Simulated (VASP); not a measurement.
# Li16Nb16HO47 (a cell with a defect) in VASP: single point with PBE

Aim: the single point of Li16Nb16HO47 (a cell with a defect) with PBE.

All numbers are computed with VASP 6.6.1; they aren't measurements. Logs are shortened: lines on timing, memory, paths and dates and some standing lists are left out, and cuts for length are marked.

## 1. The cell of the first run

The cell holds a defect, 80 atoms: a = 11.101 Å, b = 11.101 Å, c = 11.101 Å, α = 55.75°, β = 55.75°, γ = 55.75°.

## 2. Single point, PBE, collinear spin

INCAR reads:

```
PREC = Accurate
ENCUT = 520
EDIFF = 1E-7
ISMEAR = 0
SIGMA = 0.01
LREAL = Auto
LASPH = True
NELM = 150
ALGO = Normal
ISIF = 2
LWAVE = False
LCHARG = False
ISPIN = 2
MAGMOM = 0 0 0 0 0 0 0 0 0 0 0 0 0 0 0 0 0.11 0 0 0.03 0.04 0.01 0 0.05 0 0.05 0.05 0 0 0.11 0.06 0 0 0 0 0 0 0 0 0 0 0 0 0 0 -0.01 0 0 0 0 0 0 0 -0.01 0 0 0 0 0 0 0 0 0 0 0 0 0 -0.01 -0.01 0 -0.01 0 -0.01 0 0 0 0 0 0 0
LORBIT = 11
NUPDOWN = 1.0
LMAXMIX = 4
GGA = PE
NBANDS = 320
NCORE = 4
```

KPOINTS reads:

```
Automatic mesh
0
Gamma
  1 1 1
```

POSCAR reads:

```
Li16Nb16HO47
1.0
    5.1899002700      2.9963903200      9.3444465000
   -5.1899002700      2.9963903200      9.3444465000
    0.0000000000     -5.9927806400      9.3444465000
Li Nb O H
16 16 47 1
Direct
    0.3594779410      0.3600201211      0.3618869749
    0.1050059307      0.1141597960      0.1106865287
    0.3581130816      0.3595281483      0.8645089867
    0.1101894134      0.1082271010      0.6085607465
    0.3535337222      0.8574826559      0.3636405477
    0.1087261005      0.6097676198      0.1072834843
    0.3591696884      0.8560682553      0.8576247404
    0.0963678464      0.6169202961      0.6041312599
    0.8684610498      0.3556084981      0.3518719602
    0.6062929942      0.1143153657      0.1055315139
    0.8578145124      0.3591653104      0.8606207283
    0.6068574156      0.1133185065      0.6070945710
    0.8590422745      0.8601865889      0.3637276281
    0.6098545943      0.6070718089      0.1062497406
    0.8566460812      0.8595650814      0.8609614888
    0.6108960565      0.6149197695      0.6137639796
    0.5218398901      0.5061742543      0.4865215907
    0.2494180703      0.2477157540      0.2509051045
    0.4978946665      0.4987922672      1.0006842567
    0.2484998443      0.2470261751      0.7546261478
    0.5011626690      1.0038220471      0.4970467222
    0.2474339428      0.7497193078      0.2493327519
    0.4973372086      1.0003084096      0.9993550547
    0.2469101940      0.7534019286      0.7500993622
    0.9997371590      0.4986415970      0.4986580259
    0.7475620141      0.2523373590      0.2506873610
    0.9998070051      0.5075124915      0.9948206097
    0.7490870796      0.2490253985      0.7492302256
    0.9974272305      0.9992227655      0.5010734713
    0.7479953250      0.7614516723      0.2469118505
    0.9997305233      1.0031791715      0.9971967011
    0.7471682272      0.7501580557      0.7501505881
    0.1401966371      0.3190842878      0.4460275226
    0.3195877707      0.4451562302      0.1402159363
    0.4464704769      0.1413310540      0.3192300840
    0.1956971724      0.0688766111      0.3914823384
    0.3926006720      0.1925456337      0.0716539404
    0.0737252668      0.3849750622      0.1946567003
    0.1467588996      0.3244770269      0.9356179031
    0.4453358125      0.1423179034      0.8189801302
    0.1954988120      0.0684865357      0.8878100792
    0.3903400952      0.1946149553      0.5722990122
    0.0758627009      0.3941166173      0.6913312130
    0.1378302514      0.8212399747      0.4451870793
    0.3192106846      0.9456618261      0.1388132967
    0.4401012677      0.6375510626      0.3273286379
    0.1940492255      0.5706464268      0.3907666153
    0.3898116329      0.6951025466      0.0713099355
    0.0691101139      0.8886927080      0.1956198428
    0.1394994663      0.8201380831      0.9455778899
    0.3249074426      0.9409325348      0.6365072144
    0.4453843806      0.6399324027      0.8213611508
    0.1953379733      0.5698322176      0.8906831853
    0.3846444823      0.6879239715      0.5760360732
    0.0677802380      0.8918775420      0.6961574056
    0.6380816228      0.3180318180      0.4451593981
    0.8270645176      0.4384513231      0.1358088526
    0.9456439010      0.1396646691      0.3213384470
    0.6965665817      0.0681425780      0.3897434171
    0.8889600813      0.1895490482      0.0735173047
    0.5699267545      0.3916365679      0.1944094278
    0.6390119451      0.3211181860      0.9447854047
    0.8199554705      0.4457701465      0.6407683583
    0.9447874315      0.1432811711      0.8187297527
    0.6955543891      0.0702097518      0.8900644261
    0.8891452806      0.1966431571      0.5697665863
    0.5680125760      0.3873162623      0.6968992393
    0.6411257283      0.8204485185      0.4438591118
    0.8203975563      0.9427672383      0.1320057979
    0.9464809117      0.6385504153      0.3206496825
    0.6990751383      0.5660288725      0.3890935045
    0.8895624711      0.6864869345      0.0752007130
    0.5680424244      0.8875245627      0.1967979410
    0.6389797729      0.8211355591      0.9457323711
    0.8182519077      0.9466233276      0.6400325860
    0.9445969027      0.6431318402      0.8169614256
    0.6948055903      0.5707076410      0.8905526081
    0.8889289893      0.6954536504      0.5710573309
    0.5690324134      0.8890794003      0.6965163349
    0.3294277325      0.4384361125      0.6355254266
```

Potentials or basis: VASP PAW PBE potentials, release 64 (Li_sv, Nb_sv, O, H).

The run is started by

```
$ cat potpaw_PBE.64/Li_sv/POTCAR potpaw_PBE.64/Nb_sv/POTCAR potpaw_PBE.64/O/POTCAR potpaw_PBE.64/H/POTCAR > POTCAR
$ mpirun -np 4 vasp_gam > vasp.out
```

OUTCAR:

```text
PREC = Accurate
   ENCUT = 520
   EDIFF = 1E-7
   ISMEAR = 0
   LREAL = Auto
   LASPH = True
   NELM = 150
   ISIF = 2
   ISPIN = 2
   LORBIT = 11
   NUPDOWN = 1.0
   GGA = PE

 ion  position               nearest neighbor table
   1  0.359  0.360  0.362-  47 2.07  42 2.08  61 2.08  35 2.28  33 2.28
   2  0.105  0.114  0.111-  58 2.05  45 2.10  39 2.13  60 2.26
   3  0.358  0.360  0.865-  53 2.06  37 2.06  67 2.07  39 2.21  40 2.28
   4  0.110  0.108  0.609-  33 2.07  64 2.09  51 2.10  36 2.25  55 2.25  66 2.27
   5  0.354  0.857  0.364-  36 2.06  54 2.10  73 2.11  44 2.22  46 2.25
   6  0.109  0.610  0.107-  50 2.07  34 2.09  70 2.09  53 2.24  72 2.25
   7  0.359  0.856  0.858-  79 2.07  41 2.09  48 2.09  52 2.21  50 2.24  51 2.26
   8  0.096  0.617  0.604-  44 2.06  76 2.06  78 2.13  43 2.19  47 2.21
   9  0.868  0.356  0.352-  38 2.02  66 2.09  71 2.10  58 2.21  57 2.26
  10  0.606  0.114  0.106-  62 2.05  35 2.08  69 2.10  37 2.20  65 2.25
  11  0.858  0.359  0.861-  77 2.08  60 2.10  43 2.16  64 2.24  62 2.26  63 2.26
  12  0.607  0.113  0.607-  56 2.03  40 2.08  75 2.09  42 2.23  59 2.27
  13  0.859  0.860  0.364-  59 2.04  78 2.05  49 2.07  68 2.27
  14  0.610  0.607  0.106-  74 2.09  57 2.13  46 2.17  77 2.21  61 2.22  48 2.24
  15  0.857  0.860  0.861-  65 2.06  55 2.09  72 2.13  74 2.25  76 2.26  75 2.27
  16  0.611  0.615  0.614-  52 2.04  68 2.04  63 2.06
  17  0.522  0.506  0.487-  46 1.87  56 1.90  71 1.94  54 2.11  67 2.14
[... 47 lines left out ...]
  65  0.696  0.070  0.890-  28 1.88  15 2.06  23 2.18  10 2.25
  66  0.889  0.197  0.570-  28 1.88   9 2.09  29 2.17   4 2.27
  67  0.568  0.387  0.697-  28 1.89   3 2.07  17 2.14
  68  0.641  0.820  0.444-  21 1.91  16 2.04  30 2.11  13 2.27
  69  0.820  0.943  0.132-  31 1.92  30 2.03  10 2.10
  70  0.946  0.639  0.321-  25 1.87   6 2.09  30 2.19
  71  0.699  0.566  0.389-  17 1.94  30 2.00   9 2.10
  72  0.890  0.686  0.075-  30 1.93  27 2.07  15 2.13   6 2.25
  73  0.568  0.888  0.197-  30 1.87   5 2.11  23 2.17
  74  0.639  0.821  0.946-  23 1.88  14 2.09  32 2.17  15 2.25
  75  0.818  0.947  0.640-  29 1.88  12 2.09  32 2.17  15 2.27
  76  0.945  0.643  0.817-  27 1.88   8 2.06  32 2.16  15 2.26
  77  0.695  0.571  0.891-  32 1.88  11 2.08  19 2.18  14 2.21
  78  0.889  0.695  0.571-  32 1.89  13 2.05   8 2.13  25 2.18
  79  0.569  0.889  0.697-  32 1.87   7 2.07  21 2.17
  80  0.329  0.438  0.636-

  LATTYP: Found a trigonal (rhomboedric) cell.
 ALAT       =    11.1009954578
 COS(alpha) =     0.5628563531

  Lattice vectors:

 A1 = (   5.1899002700,   2.9963903200,   9.3444465000)
 A2 = (  -5.1899002700,   2.9963903200,   9.3444465000)
 A3 = (   0.0000000000,  -5.9927806400,   9.3444465000)

Analysis of symmetry for initial positions (statically):
=====================================================================
 Subroutine PRICEL returns:
 Original cell was already a primitive cell.

 Routine SETGRP: Setting up the symmetry group for a
 trigonal (rhombohedral) supercell.

 Subroutine GETGRP returns: Found  1 space group operations
 (whereof  1 operations were pure point group operations)
 out of a pool of 12 trial point group operations.

The static configuration has the point symmetry C_1 .

Analysis of symmetry for dynamics (positions and initial velocities):
=====================================================================
 Subroutine PRICEL returns:
 Original cell was already a primitive cell.

 Routine SETGRP: Setting up the symmetry group for a
 trigonal (rhombohedral) supercell.

 Subroutine GETGRP returns: Found  1 space group operations
 (whereof  1 operations were pure point group operations)
 out of a pool of 12 trial point group operations.
[... 255 lines left out ...]
   POTIM  = 0.5000    time-step for ionic-motion
   TEBEG  =    0.0;   TEEND  =   0.0 temperature during run
   PSTRESS=    0.0 pullay stress
   NELECT =     539.0000    total number of electrons
   NUPDOWN=       1.0000    fix difference up-down
   EMIN   =  10.00;   EMAX   =-10.00  energy-range for DOS
   EFERMI =   0.00;   METHOD = LEGACY
   ISMEAR =     0;   SIGMA  =   0.01  broadening in eV -4-tet -1-fermi 0-gaus
   EFERMI_NEDOS =   21; number of points for ismear=-14 and -15
   IALGO  =     38    algorithm
   IMIX   =      4    mixing-type and parameters
     AMIX     =   0.40;   BMIX     =  1.00
     AMIX_MAG =   1.60;   BMIX_MAG =  1.00
  volume/ion in A,a.u.               =      10.90        73.55
  Fermi-wavevector in a.u.,A,eV,Ry     =   1.394602  2.635416 26.462179  1.944915
  Thomas-Fermi vector in A             =   2.518135
   LORBIT       =     11    0 simple, 1 ext, 2 COOP (PROOUT), +10 PAW based schemes
   GGA     = PE    functional components
   LHFCALC =     F    Hartree Fock is set to
   AEXX    =    0.0000 exact exchange contribution
   IVDW    =     0    specifies the selected vdW correction
   LEPSILON=     F    determine dielectric tensor
   LRPA    =     F    only Hartree local field effects (RPA)
 spin polarized calculation
 Gauss-broadening in eV      SIGMA  =   0.01
  energy-cutoff  :      520.00
  volume of cell :      871.89
 maximum number of plane-waves:     11751
 NGX is ok and might be reduce to    80
   NGX = 41   NGY = 41   NGZ = 41

 number of electron     538.9999992 magnetization       1.0000036

 Free energy of the ion-electron system (eV)
  ---------------------------------------------------
  ext. energy  EPLUGINS =         0.00000000
  ---------------------------------------------------
  free energy    TOTEN  =      -633.86353845 eV

  energy without entropy =     -633.86353845  energy(sigma->0) =     -633.86353845

 E-fermi :   3.4936     XC(G=0): -10.6286

 val. band max:        6.3615154444   @ k =   0.0000   0.0000   0.0000
 cond. band min:       6.6371825448   @ k =   0.0000   0.0000   0.0000
 fundamental gap:      0.2756671005
 Fermi energy:         6.4357019155

 spin component 1

 k-point     1 :       0.0000    0.0000    0.0000
  band No.  band energies     occupation
      1     -51.0172      1.00000
      2     -50.9837      1.00000
      3     -50.9501      1.00000
      4     -50.9457      1.00000
      5     -50.9403      1.00000
      6     -50.9380      1.00000
[... 273 lines left out ...]
    280       7.2031      0.00000
    281       7.2194      0.00000
 Fermi energy:         3.4936183984

 spin component 2

 k-point     1 :       0.0000    0.0000    0.0000
  band No.  band energies     occupation
      1     -51.0146      1.00000
      2     -50.9805      1.00000
      3     -50.9454      1.00000
      4     -50.9424      1.00000
      5     -50.9381      1.00000
      6     -50.9360      1.00000
[... 273 lines left out ...]
    280       7.2597      0.00000
    281       7.2869      0.00000
 [bands above 281 left out]

------------------------ aborting loop because EDIFF is reached ----------------------------------------

  FORCE on cell =-STRESS in cart. coord.  units (eV):
  Direction    XX          YY          ZZ          XY          YZ          ZX
  --------------------------------------------------------------------------------------
  -------------------------------------------------------------------------------------
  Total       -0.0667797     -0.6405674     -0.3380899     -1.5927535      0.3058060      2.1140090
  in kB       -0.1227137     -1.1770995     -0.6212702     -2.9268262      0.5619456      3.8846794
  external PRESSURE =      -0.6403611 kB  Pullay stress =       0.0000000 kB

 VOLUME and BASIS-vectors are now :
 -----------------------------------------------------------------------------
  energy-cutoff  :      520.00
  volume of cell :      871.89
      direct lattice vectors                 reciprocal lattice vectors
     5.189900270  2.996390320  9.344446500     0.096340965  0.055622482  0.035671811
    -5.189900270  2.996390320  9.344446500    -0.096340965  0.055622482  0.035671811
     0.000000000 -5.992780640  9.344446500     0.000000000 -0.111244964  0.035671811

 POSITION                                       TOTAL-FORCE (eV/Angst)
 -----------------------------------------------------------------------------------
     -0.00281     -0.01281     10.10494        -0.000921     -0.003950     -0.000516
     -0.04751     -0.00661      3.08229        -0.000931     -0.002598     -0.003301
     -0.00734     -3.03048     14.78432         0.001365     -0.016486      0.014376
      0.01018     -2.99251      7.72764         0.000124     -0.001991     -0.007487
     -2.61544      1.44946     14.71430        -0.004029     -0.002263     -0.004301
     -2.60036      1.50996      7.71643        -0.000256     -0.000461      0.000666
[... 72 lines left out ...]
     -1.66101      0.19500     20.13381        -0.002617      0.008325     -0.011678
     -0.56574     -1.50774     13.11390         0.000465     -0.012570      0.010906
 -----------------------------------------------------------------------------------
    total drift:                               -0.005654     -0.002801     -0.012362

  FREE ENERGIE OF THE ION-ELECTRON SYSTEM (eV)
  ---------------------------------------------------
  free  energy   TOTEN  =      -633.8635384471 eV

  energy  without entropy=     -633.8635384471  energy(sigma->0) =     -633.86353845

 total charge

# of ion       s       p       d       tot
------------------------------------------
    1        2.012   0.044   0.000   2.056
    2        2.011   0.043   0.000   2.054
    3        2.013   0.045   0.000   2.058
    4        2.012   0.044   0.000   2.056
    5        2.012   0.044   0.000   2.056
    6        2.012   0.044   0.000   2.057
[... 72 lines left out ...]
   79        1.571   3.498   0.000   5.068
   80        0.552   0.003   0.000   0.555
--------------------------------------------------
tot        141.881 263.085  33.632 438.597

 magnetization (x)

# of ion       s       p       d       tot
------------------------------------------
    1        0.000   0.000   0.000   0.000
    2       -0.000   0.000   0.000   0.000
    3       -0.000   0.000   0.000   0.000
    4        0.000   0.000   0.000   0.000
    5       -0.000  -0.000   0.000  -0.000
    6       -0.000   0.000   0.000   0.000
[... 72 lines left out ...]
   79       -0.000  -0.000   0.000  -0.000
   80       -0.002   0.000   0.000  -0.002
--------------------------------------------------
tot          0.003  -0.084   0.879   0.798
```

Wall time 9.9 min (4 MPI ranks of Oxide Virtual Turin-like, shared host); peak memory 0.51 GiB.

Results:

```
Free energy                                           : -633.8635 eV
Largest force                                         : 0.061 eV/Å
Net moment                                            : 1.00 μB per cell
Site moments                                          : Li +0.00, -0.00 (each value once); Nb +0.19, +0.00, +0.05, +0.07, +0.01, +0.09, +0.08, +0.20, +0.11 (each value once); O +0.00, -0.00, -0.01 (each value once); H -0.00 μB
Valence electrons inside the program's atomic spheres : Li 2.06, 2.05 (each value once); Nb 10.46, 10.45, 10.47, 10.42, 10.44, 10.43, 10.41 (each value once); O 5.07, 5.06, 5.08 (each value once); H 0.56
```

Forces in eV/Å, atoms in the order of the input:
```
Li  -0.001 -0.004 -0.001
Li  -0.001 -0.003 -0.003
Li   0.001 -0.016  0.014
Li   0.000 -0.002 -0.007
Li  -0.004 -0.002 -0.004
Li   0.000  0.000  0.001
Li   0.001  0.001 -0.002
Li   0.010 -0.003 -0.002
Li  -0.004 -0.005 -0.002
Li   0.001  0.002 -0.006
Li  -0.006  0.000 -0.005
Li   0.001  0.001 -0.005
Li   0.001  0.004 -0.006
Li   0.003 -0.001  0.000
Li   0.003  0.003 -0.001
Li   0.001 -0.003 -0.004
Nb  -0.009 -0.014  0.024
Nb   0.022  0.004  0.023
Nb  -0.006  0.017  0.039
Nb   0.003  0.008  0.010
Nb   0.010  0.002  0.028
Nb  -0.024  0.002  0.029
Nb   0.012 -0.016  0.058
Nb  -0.012 -0.013  0.051
Nb  -0.023  0.009  0.040
Nb   0.013 -0.006  0.030
Nb   0.000  0.009  0.037
Nb  -0.019  0.011  0.032
Nb   0.007  0.016  0.032
Nb   0.015  0.000  0.021
Nb   0.003 -0.030  0.028
Nb   0.010  0.013  0.029
O    0.009  0.008 -0.013
O    0.002 -0.023 -0.020
O   -0.011 -0.005 -0.016
O   -0.015  0.000 -0.014
O    0.006 -0.006 -0.018
O   -0.015  0.014 -0.012
O   -0.003  0.026  0.004
O   -0.016  0.005 -0.014
O   -0.009 -0.011 -0.014
O    0.012 -0.006 -0.016
O    0.002  0.005 -0.017
O   -0.011  0.007  0.002
O    0.013  0.007 -0.001
O   -0.001  0.012 -0.014
O   -0.004 -0.006 -0.016
O    0.010 -0.003 -0.012
O    0.009  0.005 -0.008
O    0.002  0.019 -0.017
O    0.014 -0.007 -0.015
O   -0.009 -0.006 -0.016
O   -0.008 -0.002 -0.016
O    0.009 -0.008 -0.008
O    0.007  0.013 -0.014
O    0.006  0.016 -0.004
O    0.011  0.001 -0.006
O    0.007 -0.016  0.002
O   -0.015 -0.001 -0.005
O    0.012 -0.001 -0.006
O   -0.012  0.010 -0.014
O    0.010  0.012 -0.011
O    0.014 -0.014 -0.018
O   -0.014  0.007 -0.021
O   -0.012 -0.009 -0.014
O    0.012 -0.010 -0.014
O    0.006 -0.005 -0.014
O   -0.009  0.012 -0.005
O    0.016 -0.002 -0.001
O   -0.005 -0.010 -0.016
O   -0.015  0.028  0.009
O   -0.008 -0.011 -0.006
O   -0.001  0.008 -0.019
O   -0.013  0.010 -0.003
O    0.012 -0.004 -0.008
O    0.000 -0.019 -0.002
O   -0.005 -0.004 -0.009
O    0.004 -0.016 -0.006
O   -0.003  0.008 -0.012
H    0.000 -0.013  0.011
```

Caveat: the k points lie up to 0.73 Å⁻¹ apart; the cutoff is under 1.25 times the usual one of these potentials, so pressure, stress and relaxed cells hold a basis-set (Pulay) error; the total moment is fixed, so each spin has its own Fermi level and the state may be an excited one.
